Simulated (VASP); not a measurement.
# Cd7S (Fm-3m) in VASP: a series of runs

Aim: see how the results for Cd7S move with the level of theory and the settings. Levels: PBE, r2SCAN. Tasks: single point.

All numbers are computed with VASP 6.6.1; they aren't measurements. Logs are shortened: lines on timing, memory, paths and dates and some standing lists are left out, and cuts for length are marked.

### 1 The cell of the first run

Symmetry: Fm-3m, No. 225, cubic system. The conventional cell has a = 8.982 Å, b = 8.982 Å, c = 8.982 Å, α = 90.00°, β = 90.00°, γ = 90.00°. Within 4.2 Å of Cd (site symmetry m-3m) lie 12 Cd at 3.18 Å. Cd (site symmetry mmm) has 10 Cd at 3.18 Å and 2 S at 3.18 Å within 4.2 Å. Within 4.2 Å of S (site symmetry m-3m) lie 12 Cd at 3.18 Å.

The cell was generated, and may not be a known phase.

### 2 Single point, PBE

INCAR

```
SYSTEM = Cd7S
ALGO     = Normal         ! electronic algorithm
EDIFF    = 1E-6           ! SCF threshold, eV
ENCUT    = 500            ! plane-wave cutoff, eV
GGA      = PE             ! functional
GGA_COMPAT= .FALSE.      
ISIF     = 2              ! what is computed and relaxed
ISMEAR   = 0              ! smearing method
LASPH    = .TRUE.         ! aspherical terms in the spheres
LCHARG   = .TRUE.         ! write CHGCAR
LELF     = .TRUE.         ! ELF
LREAL    = .FALSE.        ! projectors in reciprocal space
LVHAR    = .TRUE.       
LWAVE    = .FALSE.        ! write WAVECAR
NBANDS   = 55             ! bands
NELM     = 120            ! most SCF steps
PREC     = Accurate       ! precision mode
SIGMA    = 0.2            ! smearing width, eV
```

KPOINTS

```
k-points
0
G
  3 3 3
  0 0 0
```

POSCAR

```
Cd7S
1.0
    0.0000000000      4.4909425858      4.4909425858
    4.4909425858      0.0000000000      4.4909425858
    4.4909425858      4.4909425858      0.0000000000
Cd S
7 1
Direct
    0.5000000000      0.5000000000      0.5000000000
    0.0000000000      0.5000000000      0.0000000000
    0.5000000000      0.0000000000      0.0000000000
    0.0000000000      0.5000000000      0.5000000000
    0.5000000000      0.0000000000      0.5000000000
    0.0000000000      0.0000000000      0.5000000000
    0.5000000000      0.5000000000      0.0000000000
    0.0000000000      0.0000000000      0.0000000000
```

Potentials or basis: VASP PAW PBE potentials, release 64 (Cd, S).

Command:

```bash
$ cat potpaw_PBE.64/Cd/POTCAR potpaw_PBE.64/S/POTCAR > POTCAR
$ mpirun -np 1 vasp_std > vasp.out
```

OUTCAR:

```text
SYSTEM = Cd7S
   EDIFF = 1E-6
   ENCUT = 500
   GGA = PE
   ISIF = 2
   ISMEAR = 0
   LASPH = .TRUE.
   LREAL = .FALSE.
   NELM = 120
   PREC = Accurate

 ion  position               nearest neighbor table
   1  0.500  0.500  0.500-   4 3.18   5 3.18   7 3.18   2 3.18   3 3.18   7 3.18   3 3.18   5 3.18
                             6 3.18   2 3.18   4 3.18   6 3.18
   2  0.000  0.500  0.000-   4 3.18   7 3.18   8 3.18   1 3.18   4 3.18   6 3.18   3 3.18   6 3.18
                             8 3.18   1 3.18   3 3.18   7 3.18
   3  0.500  0.000  0.000-   5 3.18   7 3.18   8 3.18   1 3.18   5 3.18   6 3.18   1 3.18   2 3.18
                             7 3.18   2 3.18   6 3.18   8 3.18
   4  0.000  0.500  0.500-   1 3.18   2 3.18   6 3.18   2 3.18   7 3.18   8 3.18   5 3.18   6 3.18
                             8 3.18   1 3.18   5 3.18   7 3.18
   5  0.500  0.000  0.500-   1 3.18   3 3.18   6 3.18   3 3.18   7 3.18   8 3.18   1 3.18   4 3.18
                             7 3.18   4 3.18   6 3.18   8 3.18
   6  0.000  0.000  0.500-   4 3.18   5 3.18   8 3.18   2 3.18   3 3.18   8 3.18   1 3.18   2 3.18
                             4 3.18   1 3.18   3 3.18   5 3.18
   7  0.500  0.500  0.000-   1 3.18   2 3.18   3 3.18   1 3.18   4 3.18   5 3.18   3 3.18   5 3.18
                             8 3.18   2 3.18   4 3.18   8 3.18
   8  0.000  0.000  0.000-   2 3.18   3 3.18   6 3.18   4 3.18   5 3.18   6 3.18   2 3.18   4 3.18
                             7 3.18   3 3.18   5 3.18   7 3.18

  LATTYP: Found a face centered cubic cell.
 ALAT       =     8.9818851716

  Lattice vectors:

 A1 = (   0.0000000000,   4.4909425858,   4.4909425858)
 A2 = (   4.4909425858,   0.0000000000,   4.4909425858)
 A3 = (   4.4909425858,   4.4909425858,   0.0000000000)

Analysis of symmetry for initial positions (statically):
=====================================================================
 Subroutine PRICEL returns:
 Original cell was already a primitive cell.

 Routine SETGRP: Setting up the symmetry group for a
 face centered cubic supercell.

 Subroutine GETGRP returns: Found 48 space group operations
 (whereof 48 operations were pure point group operations)
 out of a pool of 48 trial point group operations.

The static configuration has the point symmetry O_h .

Analysis of symmetry for dynamics (positions and initial velocities):
=====================================================================
 Subroutine PRICEL returns:
 Original cell was already a primitive cell.

 Routine SETGRP: Setting up the symmetry group for a
 face centered cubic supercell.

 Subroutine GETGRP returns: Found 48 space group operations
 (whereof 48 operations were pure point group operations)
[... 102 lines left out ...]
   TEBEG  =    0.0;   TEEND  =   0.0 temperature during run
   PSTRESS=    0.0 pullay stress
   NELECT =      90.0000    total number of electrons
   NUPDOWN=      -1.0000    fix difference up-down
   EMIN   =  10.00;   EMAX   =-10.00  energy-range for DOS
   EFERMI =   0.00;   METHOD = LEGACY
   ISMEAR =     0;   SIGMA  =   0.20  broadening in eV -4-tet -1-fermi 0-gaus
   EFERMI_NEDOS =   21; number of points for ismear=-14 and -15
   IALGO  =     38    algorithm
   IMIX   =      4    mixing-type and parameters
     AMIX     =   0.40;   BMIX     =  1.00
     AMIX_MAG =   1.60;   BMIX_MAG =  1.00
  volume/ion in A,a.u.               =      22.64       152.81
  Fermi-wavevector in a.u.,A,eV,Ry     =   1.296606  2.450231 22.873954  1.681188
  Thomas-Fermi vector in A             =   2.428052
   LORBIT       =      0    0 simple, 1 ext, 2 COOP (PROOUT), +10 PAW based schemes
   GGA     = PE    functional components
   LHFCALC =     F    Hartree Fock is set to
   AEXX    =    0.0000 exact exchange contribution
   IVDW    =     0    specifies the selected vdW correction
   LEPSILON=     F    determine dielectric tensor
   LRPA    =     F    only Hartree local field effects (RPA)
 non-spin polarized calculation
 Gauss-broadening in eV      SIGMA  =   0.20
  energy-cutoff  :      500.00
  volume of cell :      181.15
 maximum number of plane-waves:      4645
 NGX is ok and might be reduce to    48

 number of electron      89.9999952 magnetization

 Free energy of the ion-electron system (eV)
  ---------------------------------------------------
  ext. energy  EPLUGINS =         0.00000000
  ---------------------------------------------------
  free energy    TOTEN  =        -9.47762877 eV

  energy without entropy =       -9.37803702  energy(sigma->0) =       -9.42783290

 E-fermi :   2.6691     XC(G=0): -10.6092

 val. band max:        2.6405963949   @ k =  -0.3333   0.3333   0.0000
 cond. band min:       2.7225596973   @ k =   0.3333   0.3333   0.0000
 fundamental gap:      0.0819633024
 Fermi energy:         2.6691286122

 k-point     1 :       0.0000    0.0000    0.0000
  band No.  band energies     occupation
      1      -9.8434      2.00000
      2      -6.8618      2.00000
      3      -6.8618      2.00000
      4      -6.8618      2.00000
      5      -6.7741      2.00000
      6      -6.6958      2.00000
[... 221 lines left out ...]
     54       7.9407      0.00000
     55       8.1965      0.00000

------------------------ aborting loop because EDIFF is reached ----------------------------------------

  FORCE on cell =-STRESS in cart. coord.  units (eV):
  Direction    XX          YY          ZZ          XY          YZ          ZX
  --------------------------------------------------------------------------------------
  -------------------------------------------------------------------------------------
  Total       -0.5342439     -0.5342439     -0.5342439      0.0000000     -0.0000000      0.0000000
  in kB       -4.7250634     -4.7250634     -4.7250634      0.0000000     -0.0000000      0.0000000
  external PRESSURE =      -4.7250634 kB  Pullay stress =       0.0000000 kB

 VOLUME and BASIS-vectors are now :
 -----------------------------------------------------------------------------
  energy-cutoff  :      500.00
  volume of cell :      181.15
      direct lattice vectors                 reciprocal lattice vectors
     0.000000000  4.490942586  4.490942586    -0.111335202  0.111335202  0.111335202
     4.490942586  0.000000000  4.490942586     0.111335202 -0.111335202  0.111335202
     4.490942586  4.490942586  0.000000000     0.111335202  0.111335202 -0.111335202

 POSITION                                       TOTAL-FORCE (eV/Angst)
 -----------------------------------------------------------------------------------
      4.49094      4.49094      4.49094         0.000000     -0.000000      0.000000
      2.24547      0.00000      2.24547         0.000000      0.000000     -0.000000
      0.00000      2.24547      2.24547        -0.000000      0.000000     -0.000000
      4.49094      2.24547      2.24547        -0.000000      0.000000     -0.000000
      2.24547      4.49094      2.24547         0.000000     -0.000000     -0.000000
      2.24547      2.24547      0.00000         0.000000     -0.000000     -0.000000
      2.24547      2.24547      4.49094         0.000000      0.000000      0.000000
      0.00000      0.00000      0.00000         0.000000      0.000000     -0.000000
 -----------------------------------------------------------------------------------
    total drift:                                0.000000      0.000000      0.000000

  FREE ENERGIE OF THE ION-ELECTRON SYSTEM (eV)
  ---------------------------------------------------
  free  energy   TOTEN  =        -9.4776287691 eV

  energy  without entropy=       -9.3780370232  energy(sigma->0) =       -9.42783290
```

stdout:

```text
POSCAR found type information on POSCAR CdS
 POSCAR found :  2 types and       8 ions
 scaLAPACK will be used
 LDA part: xc-table for (Slater+PW92), standard interpolation
 POSCAR, INCAR and KPOINTS ok, starting setup
 FFT: planning ... GRIDC
 FFT: planning ... GRID_SOFT
 FFT: planning ... GRID
 WAVECAR not read
 entering main loop
```

It took 69 s on 1 thread of Intel Xeon 8481C, shared host; peak memory 0.31 GiB.

Results:

| Quantity | Value |
| --- | --- |
| Free energy | -9.4776 eV |
| Pressure | -0.5 GPa |
| Band gap on the k mesh | zero (bands 45 and 46 overlap by 1.24 eV) |

Caveat: the k points lie up to 0.40 Å⁻¹ apart, too coarse for converged energies and pressures of a metal.

### 3 Single point, r2SCAN

This run uses another cell than the first one, of 22.10 Å³/atom.

POSCAR

```
Cd7S
1.0
    0.0000000000      4.4547406685      4.4547406685
    4.4547406685      0.0000000000      4.4547406685
    4.4547406685      4.4547406685      0.0000000000
Cd S
7 1
Direct
    0.0000000000      0.5000000000      0.5000000000
    0.5000000000      0.5000000000      0.0000000000
    0.5000000000      0.0000000000      0.5000000000
    0.5000000000      0.0000000000      0.0000000000
    0.0000000000      0.5000000000      0.0000000000
    0.5000000000      0.5000000000      0.5000000000
    0.0000000000      0.0000000000      0.5000000000
    0.0000000000      0.0000000000      0.0000000000
```

INCAR.step1

```
PREC     = Accurate       # precision mode
ENCUT    = 550            # plane-wave cutoff, eV
ISMEAR   = 0              # smearing method
SIGMA    = 0.1            # smearing width, eV
LREAL    = False          # projectors in reciprocal space
LASPH    = True           # aspherical terms in the spheres
NELM     = 120            # most SCF steps
NBANDS   = 55             # bands
GGA      = PE             # functional
ALGO     = Normal         # electronic algorithm
EDIFF    = 1E-5           # SCF threshold, eV
LWAVE    = True           # write WAVECAR
LCHARG   = False          # write CHGCAR
GGA_COMPAT= False
```

INCAR.step2

```
PREC     = Accurate       # precision mode
ENCUT    = 550            # plane-wave cutoff, eV
EDIFF    = 1E-6           # SCF threshold, eV
ISMEAR   = 0              # smearing method
SIGMA    = 0.1            # smearing width, eV
LREAL    = False          # projectors in reciprocal space
LASPH    = True           # aspherical terms in the spheres
NELM     = 120            # most SCF steps
ALGO     = Normal         # electronic algorithm
ISIF     = 2              # what is computed and relaxed
LWAVE    = False          # write WAVECAR
LCHARG   = True           # write CHGCAR
METAGGA  = R2SCAN         # meta-GGA
LMIXTAU  = True         
LELF     = True           # ELF
LVHAR    = True         
NBANDS   = 55             # bands
ISTART   = 1            
GGA_COMPAT= False
```

KPOINTS

```
regular mesh
0
Gamma
  6 6 6
```

Potentials or basis: VASP PAW PBE potentials, release 64 (Cd, S).

Command:

```bash
$ cat potpaw_PBE.64/Cd/POTCAR potpaw_PBE.64/S/POTCAR > POTCAR
$ cp INCAR.step1 INCAR
$ mpirun -np 1 vasp_std > vasp.out
$ cp INCAR.step2 INCAR
$ mpirun -np 1 vasp_std > vasp.out
```

Run time: 20 min. Hardware: 1 thread of Oxide Virtual Turin-like, shared host; peak memory 0.4 GiB.

The run converged. Its results:

* Free energy: -148.7638 eV
* Pressure: -1.8 GPa
* Band gap on the k mesh: zero (bands 45 and 46 overlap by 1.68 eV)

Levels at points of the mesh, in eV from the Fermi level:
| k point | band 42 | band 43 | band 44 | band 45 | band 46 | band 47 | band 48 | band 49 |
| --- | --- | --- | --- | --- | --- | --- | --- | --- |
| (0.00, 0.00, 0.00) | -1.34 | -1.34 | -1.34 | -1.33 | -1.33 | -1.33 | 0.41 | 1.50 |
| (0.50, 0.00, 0.00) | -2.47 | -2.47 | -1.12 | 0.12 | 0.43 | 0.43 | 1.96 | 1.96 |
| (0.50, 0.50, 0.00) | -1.12 | -0.93 | -0.93 | -0.82 | 2.11 | 2.11 | 2.50 | 3.78 |

Caveat: the PAW data sets were made with another functional, which shifts forces and pressure a little.

The gap in the log of VASP goes by the Fermi energy; the results here count the filled bands.